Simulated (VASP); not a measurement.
# CaO (I-4m2) in VASP: single point with HSE06

Aim: the single point of CaO with HSE06.

All numbers are computed with VASP 6.6.1; they aren't measurements. Logs are shortened: lines on timing, memory, paths and dates and some standing lists are left out, and cuts for length are marked.

### 1 The cell of the first run

The structure is tetragonal, space group I-4m2 (No. 119). The conventional cell has a = 3.654 Å, b = 3.654 Å, c = 5.213 Å, α = 90.00°, β = 90.00°, γ = 90.00°. Ca (site symmetry -4m2) has 4 O at 2.24 Å within 3.0 Å. O (site symmetry -4m2) has 4 Ca at 2.24 Å within 3.0 Å.

### 2 Single point, HSE06 (biaxial xy strain -0.9%)

File POSCAR:

```
CaO
1.0
    0.0000000000      2.5840531754      2.6067317416
    2.5840531754      0.0000000000      2.6067317416
    2.5840531754      2.5840531754      0.0000000000
Ca O
1 1
Direct
    0.0000000000      0.0000000000      0.0000000000
    0.2500000000      0.2500000000      0.2500000000
```

File INCAR.step1:

```
PREC = Accurate
ENCUT = 520
EDIFF = 1E-5
ISMEAR = 0
SIGMA = 0.01
LREAL = False
LASPH = True
NELM = 60
ALGO = Normal
ISIF = 2
LWAVE = True
LCHARG = False
GGA = PE
NBANDS = 15
```

File INCAR.step2:

```
PREC = Accurate
ENCUT = 520
EDIFF = 1E-6
ISMEAR = 0
SIGMA = 0.01
LREAL = False
LASPH = True
NELM = 60
ALGO = Normal
ISIF = 2
LWAVE = False
LCHARG = False
GGA = PE
LHFCALC = True
HFSCREEN = 0.2079
PRECFOCK = Normal
ISTART = 1
NBANDS = 15
```

File KPOINTS:

```
Automatic mesh
0
Gamma
  6 6 6
```

Potentials or basis: VASP PAW PBE potentials, release 64 (Ca_sv, O).

On the command line:

```bash
$ cat potpaw_PBE.64/Ca_sv/POTCAR potpaw_PBE.64/O/POTCAR > POTCAR
$ cp INCAR.step1 INCAR
$ mpirun -np 1 vasp_std > vasp.out
$ cp INCAR.step2 INCAR
$ mpirun -np 1 vasp_std > vasp.out
```

OUTCAR:

```text
PREC = Accurate
   ENCUT = 520
   EDIFF = 1E-6
   ISMEAR = 0
   LREAL = False
   LASPH = True
   NELM = 60
   ISIF = 2
   GGA = PE
   LHFCALC = True
   HFSCREEN = 0.2079
   PRECFOCK = Normal
   ISTART = 1

 ion  position               nearest neighbor table
   1  0.000  0.000  0.000-   2 2.24   2 2.24   2 2.24   2 2.24
   2  0.250  0.250  0.250-   1 2.24   1 2.24   1 2.24   1 2.24

  LATTYP: Found a body centered tetragonal cell.
 ALAT       =     3.6544030465
 C/A-ratio  =     1.4266252017

  Lattice vectors:

 A1 = (  -2.5840531754,   0.0000000000,   2.6067317416)
 A2 = (   2.5840531754,   0.0000000000,   2.6067317416)
 A3 = (   0.0000000000,   2.5840531754,  -2.6067317416)

Analysis of symmetry for initial positions (statically):
=====================================================================
 Subroutine PRICEL returns:
 Original cell was already a primitive cell.

 Routine SETGRP: Setting up the symmetry group for a
 body centered tetragonal supercell.

 Subroutine GETGRP returns: Found  8 space group operations
 (whereof  8 operations were pure point group operations)
 out of a pool of 16 trial point group operations.

The static configuration has the point symmetry D_2d.

Analysis of symmetry for dynamics (positions and initial velocities):
=====================================================================
 Subroutine PRICEL returns:
 Original cell was already a primitive cell.

 Routine SETGRP: Setting up the symmetry group for a
 body centered tetragonal supercell.

 Subroutine GETGRP returns: Found  8 space group operations
 (whereof  8 operations were pure point group operations)
 out of a pool of 16 trial point group operations.

The dynamic configuration has the point symmetry D_2d.

 Subroutine INISYM returns: Found  8 space group operations
 (whereof  8 operations are pure point group operations),
 and found     1 'primitive' translations

----------------------------------------------------------------------------------------

                                     Primitive cell

  volume of cell :      34.8120

  direct lattice vectors                    reciprocal lattice vectors
     0.000000000  2.584053175  2.606731742    -0.193494470  0.193494470  0.191811068
     2.584053175  0.000000000  2.606731742     0.193494470 -0.193494470  0.191811068
     2.584053175  2.584053175  0.000000000     0.193494470  0.193494470 -0.191811068

  length of vectors
     3.670474245  3.670474245  3.654403047     0.334173167  0.334173167  0.334173167

  position of ions in fractional coordinates (direct lattice)
     0.000000000  0.000000000  0.000000000
     0.250000000  0.250000000  0.250000000

  ion indices of the primitive-cell ions
   primitive index   ion index
                 1           1
                 2           2

----------------------------------------------------------------------------------------

 KPOINTS: Automatic mesh

Automatic generation of k-mesh.
 Grid dimensions read from file:
 generate k-points for:    6    6    6

 Generating k-lattice:

  Cartesian coordinates                     Fractional coordinates (reciprocal lattice)
    -0.032249078  0.032249078  0.031968511     0.166666667  0.000000000  0.000000000
     0.032249078 -0.032249078  0.031968511     0.000000000  0.166666667  0.000000000
     0.032249078  0.032249078 -0.031968511     0.000000000  0.000000000  0.166666667

  Length of vectors
     0.055695528  0.055695528  0.055695528

  Shift w.r.t. Gamma in fractional coordinates (k-lattice)
     0.000000000  0.000000000  0.000000000

 Subroutine IBZKPT returns following result:
 ===========================================

 Found     30 irreducible k-points:

 Following reciprocal coordinates:
            Coordinates               Weight
  0.000000  0.000000  0.000000      1.000000
  0.166667 -0.000000  0.000000      8.000000
  0.333333 -0.000000  0.000000      8.000000
  0.500000 -0.000000  0.000000      4.000000
  0.166667  0.166667  0.000000      2.000000
  0.333333  0.166667  0.000000      8.000000
[... 16 lines left out ...]
  0.333333  0.000000  0.333333      4.000000
  0.500000  0.000000  0.333333     16.000000
 [... further k-points ...]
   k-points           NKPTS =     30   k-points in BZ     NKDIM =    216   number of bands    NBANDS=     15
   number of dos      NEDOS =    301   number of ions     NIONS =      2
   total plane-waves  NPLWV =  21952
   dimension x,y,z NGX =    28 NGY =   28 NGZ =   28
   dimension x,y,z NGXF=    56 NGYF=   56 NGZF=   56
   ions per type =               1   1
   NGX,Y,Z   is equivalent  to a cutoff of  12.68, 12.68, 12.74 a.u.
   NGXF,Y,Z  is equivalent  to a cutoff of  25.36, 25.36, 25.48 a.u.
 SYSTEM =  unknown system
   PREC   = accura    normal or accurate (medium, high low for compatibility)
   ISTART =      1    job   : 0-new  1-cont  2-samecut
   ICHARG =      0    charge: 1-file 2-atom 10-const
   ISPIN  =      1    spin polarized calculation?
   LNONCOLLINEAR =      F non collinear calculations
   LSORBIT =      F    spin-orbit coupling
   LASPH  =      T    aspherical Exc in radial PAW
   ENCUT  =  520.0 eV  38.22 Ry    6.18 a.u.   6.82  6.82  6.79*2*pi/ulx,y,z
   NELM   =     60;   NELMIN=  2; NELMDL=  0     # of ELM steps
   EDIFF  = 0.1E-05   stopping-criterion for ELM
   LREAL  =      F    real-space projection
   EDIFFG = 0.1E-04   stopping-criterion for IOM
   NSW    =      0    number of steps for IOM
   IBRION =     -1    ionic relax: 0-MD 1-quasi-New 2-CG
   NFREE  =      0    steps in history (QN), initial steepest desc. (CG)
   ISIF   =      2    stress and relaxation
   ISYM   =      3    0-nonsym 1-usesym 2-fastsym
   POTIM  = 0.5000    time-step for ionic-motion
   TEBEG  =    0.0;   TEEND  =   0.0 temperature during run
   PSTRESS=    0.0 pullay stress
   NELECT =      16.0000    total number of electrons
   NUPDOWN=      -1.0000    fix difference up-down
   EMIN   =  10.00;   EMAX   =-10.00  energy-range for DOS
   EFERMI =   0.00;   METHOD = LEGACY
   ISMEAR =     0;   SIGMA  =   0.01  broadening in eV -4-tet -1-fermi 0-gaus
   EFERMI_NEDOS =   21; number of points for ismear=-14 and -15
   IALGO  =     38    algorithm
   IMIX   =      1    mixing-type and parameters
     AMIX     =   0.40;   BMIX     =  1.00
     AMIX_MAG =   1.60;   BMIX_MAG =  1.00
  volume/ion in A,a.u.               =      17.41       117.46
  Fermi-wavevector in a.u.,A,eV,Ry     =   1.263393  2.387466 21.717096  1.596161
  Thomas-Fermi vector in A             =   2.396752
   LORBIT       =      0    0 simple, 1 ext, 2 COOP (PROOUT), +10 PAW based schemes
   GGA     = PE    functional components
   LHFCALC =     T    Hartree Fock is set to
   PRECFOCK=normal    Normal, Fast or Accurate (Low or Medium for compatibility)
   ENCUT4O =  -1.0   cutoff for four orbital integrals eV
   NKREDX  =     1    reduce k-point grid by
   NKREDY  =     1    reduce k-point grid by
   NKREDZ  =     1    reduce k-point grid by
   AEXX    =    0.2500 exact exchange contribution
   HFSCREEN=    0.2079 screening length (either q_TF or 0.3 A-1)
   HFSCREENC=   0.2079 screening length for correlation (either q_TF or 0.3 A-1)
   ENCUTFOCK=  -1.0 apply spherical cutoff to Coloumb kernel
   IVDW    =     0    specifies the selected vdW correction
   LEPSILON=     F    determine dielectric tensor
   LRPA    =     F    only Hartree local field effects (RPA)
 non-spin polarized calculation
 Gauss-broadening in eV      SIGMA  =   0.01
  energy-cutoff  :      520.00
  volume of cell :       34.81
 maximum number of plane-waves:       946
  NGX = 24; NGY = 24; NGZ = 24

 number of electron      15.9999997 magnetization

 Free energy of the ion-electron system (eV)
  ---------------------------------------------------
  ext. energy  EPLUGINS =         0.00000000
  ---------------------------------------------------
  free energy    TOTEN  =       -14.44447911 eV

  energy without entropy =      -14.44447911  energy(sigma->0) =      -14.44447911

 E-fermi :  -0.3634     XC(G=0):  -7.5288

 val. band max:       -0.4957701720   @ k =   0.5000   0.5000   0.0000
 cond. band min:       4.2746880114   @ k =   0.0000   0.0000   0.0000
 fundamental gap:      4.7704581834
 Fermi energy:        -0.3633982258

 k-point     1 :       0.0000    0.0000    0.0000
  band No.  band energies     occupation
      1     -40.0985      2.00000
      2     -19.5627      2.00000
      3     -19.5627      2.00000
      4     -19.5607      2.00000
      5     -16.7677      2.00000
      6      -1.1680      2.00000
      7      -1.1598      2.00000
      8      -1.1598      2.00000
      9       4.2747      0.00000
     10       9.6471      0.00000
     11       9.7239      0.00000
     12      11.3687      0.00000
     13      11.4553      0.00000
     14      11.4553      0.00000
     15      17.9725      0.00000

 k-point     2 :       0.1667   -0.0000    0.0000
  band No.  band energies     occupation
      1     -40.0856      2.00000
      2     -19.8351      2.00000
      3     -19.5781      2.00000
      4     -19.5779      2.00000
      5     -16.4991      2.00000
      6      -1.4135      2.00000
      7      -1.0895      2.00000
      8      -1.0805      2.00000
      9       5.2042      0.00000
     10       9.3305      0.00000
     11       9.3909      0.00000
     12      10.9797      0.00000
     13      11.7050      0.00000
     14      11.7452      0.00000
     15      15.5708      0.00000
[... 365 lines left out ...]
      3     -19.6891      2.00000
      4     -19.6817      2.00000
      5     -15.8879      2.00000
      6      -1.9541      2.00000
      7      -0.7038      2.00000
      8      -0.6825      2.00000
      9       6.5179      0.00000
     10       7.8753      0.00000
     11      10.5632      0.00000
     12      11.3862      0.00000
     13      11.4531      0.00000
     14      11.5274      0.00000
     15      16.9714      0.00000

 k-point    24 :       0.5000    0.0000    0.3333
  band No.  band energies     occupation
      1     -40.0336      2.00000
      2     -20.4869      2.00000
      3     -19.7590      2.00000
      4     -19.7012      2.00000
      5     -15.7210      2.00000
      6      -1.8339      2.00000
      7      -0.6922      2.00000
      8      -0.6053      2.00000
      9       6.2574      0.00000
     10       8.0035      0.00000
     11      10.3330      0.00000
     12      11.4225      0.00000
     13      11.4496      0.00000
     14      12.6940      0.00000
     15      15.2900      0.00000

 [... further k-points ...]

------------------------ aborting loop because EDIFF is reached ----------------------------------------

  FORCE on cell =-STRESS in cart. coord.  units (eV):
  Direction    XX          YY          ZZ          XY          YZ          ZX
  --------------------------------------------------------------------------------------
  -------------------------------------------------------------------------------------
  Total        0.4768869      0.4768869      0.4482946      0.0000000      0.0000000     -0.0000000
  in kB       21.9480889     21.9480889     20.6321697      0.0000000      0.0000000     -0.0000000
  external PRESSURE =      21.5094492 kB  Pullay stress =       0.0000000 kB

 VOLUME and BASIS-vectors are now :
 -----------------------------------------------------------------------------
  energy-cutoff  :      520.00
  volume of cell :       34.81
      direct lattice vectors                 reciprocal lattice vectors
     0.000000000  2.584053175  2.606731742    -0.193494470  0.193494470  0.191811068
     2.584053175  0.000000000  2.606731742     0.193494470 -0.193494470  0.191811068
     2.584053175  2.584053175  0.000000000     0.193494470  0.193494470 -0.191811068

 POSITION                                       TOTAL-FORCE (eV/Angst)
 -----------------------------------------------------------------------------------
      0.00000      0.00000      0.00000        -0.000000      0.000000      0.000000
      1.29203      1.29203      1.30337         0.000000     -0.000000      0.000000
 -----------------------------------------------------------------------------------
    total drift:                                0.000000     -0.000000     -0.000000

  FREE ENERGIE OF THE ION-ELECTRON SYSTEM (eV)
  ---------------------------------------------------
  free  energy   TOTEN  =       -14.4444791057 eV

  energy  without entropy=      -14.4444791057  energy(sigma->0) =      -14.44447911
```

It took 1.8 h on 1 thread of AMD EPYC 7R43 (Zen 3), shared host; peak memory 0.25 GiB.

Results:

| Item | Value |
| --- | --- |
| Free energy | -14.4445 eV |
| Pressure | 2.2 GPa |
| Band gap on the k mesh | 4.77 eV (least direct gap 5.43 eV) |

Stress tensor (GPa, compression positive):
```
2.19 0.00 0.00
0.00 2.19 0.00
0.00 0.00 2.06
```

Levels at points of the mesh, in eV from the valence-band top:
```csv
k point,band 5,band 6,band 7,band 8,band 9,band 10,band 11,band 12
"(0.00, 0.00, 0.00)",-16.27,-0.67,-0.66,-0.66,4.77,10.14,10.22,11.86
"(0.50, 0.00, 0.00)",-15.43,-1.07,-0.40,-0.38,7.91,9.89,9.99,10.01
"(0.50, 0.50, 0.00)",-15.17,-1.54,0.00,0.00,6.53,8.48,11.42,11.67
"(0.50, 0.00, 0.50)",-15.18,-1.54,-0.02,-0.01,6.56,8.49,11.42,11.66
```

Caveat: the cell differs from its parent crystal (biaxial xy strain -0.9%); the structure was generated, so it needn't be the stable form of CaO; the PAW data sets were made with another functional, which shifts forces and pressure a little. A k mesh can miss the band edges.
